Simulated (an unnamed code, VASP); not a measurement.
## One calculation of Cs2CaPtC6N6, two programs

```xyz
16
Lattice="0.0000 5.7996 5.7996 5.7996 0.0000 5.7996 5.7996 5.7996 0.0000" Properties=species:S:1:pos:R:3 pbc="T T T"
Cs    2.8998    2.8998    2.8998
Cs    8.6994    8.6994    8.6994
Ca    5.7996    5.7996    5.7996
Pt    0.0000    0.0000    0.0000
C     2.2011    5.7996    5.7996
C     5.7996    2.2011    5.7996
C     5.7996    5.7996    2.2011
C     9.3981    5.7996    5.7996
C     5.7996    9.3981    5.7996
C     5.7996    5.7996    9.3981
N     3.3754    5.7996    5.7996
N     5.7996    3.3754    5.7996
N     5.7996    5.7996    3.3754
N     8.2238    5.7996    5.7996
N     5.7996    8.2238    5.7996
N     5.7996    5.7996    8.2238
```

Alike in both runs: functional PBE; k mesh 4 × 4 × 4; occupations gaussian, width 0.1 eV; no spin polarisation.

The unnamed code relaxed the structure, and its values are those at the end. VASP's run is a single point on that final structure, the one shown.

|  | VASP | unnamed code |
| --- | --- | --- |
| version | VASP 6.6.1 | unnamed code |
| potentials or method | VASP PAW PBE potentials, release 64 (Cs_sv, Ca_sv, Pt, C, N) | scalar-relativistic, plane waves, PAW |
| plane-wave cutoff (eV) | 520 | 420 |
| valence electrons in the cell | 92 | 100 |

```tsv
	VASP	unnamed code	unnamed code less VASP
gap on the k mesh at the Fermi level (eV)	none	none	-
pressure (GPa)	0.3	0.0	-0.31
rms of the force components (eV/Å)	0.188	0.002	-0.1863
```

A gap of «none» marks a metal or a gap that the smearing closes. One of these differences is far larger than is usual between the two programs; its cause wasn't traced. VASP's potentials hold 92 valence electrons a cell and the unnamed code's 100, so a difference there can come from the potentials and not from the codes.

Spin-orbit coupling is off throughout. Noted on VASP's run: the standard files for N, O and F lose accuracy on very short bonds.

How long it took:

|  | unnamed code | VASP |
| --- | --- | --- |
| wall time | 91 s | not given |
| run on | 1 thread | 1 core |
| processor | Intel Xeon 6975P-C (Granite Rapids) | Intel Xeon Platinum 8259CL (Skylake/Cascade Lake) |
| launch command | `dft run input.yaml --threads 1 --pin off --max-ram 2560MiB --backend cpu --events-out ev --progress --plain --runs-dir out` | `mpirun -np 1 vasp_std > vasp.out` |

Each run was timed once on a shared host, so it is rough. The unnamed code's time covers its whole relaxation, of 11 steps. The unnamed code was a development build.
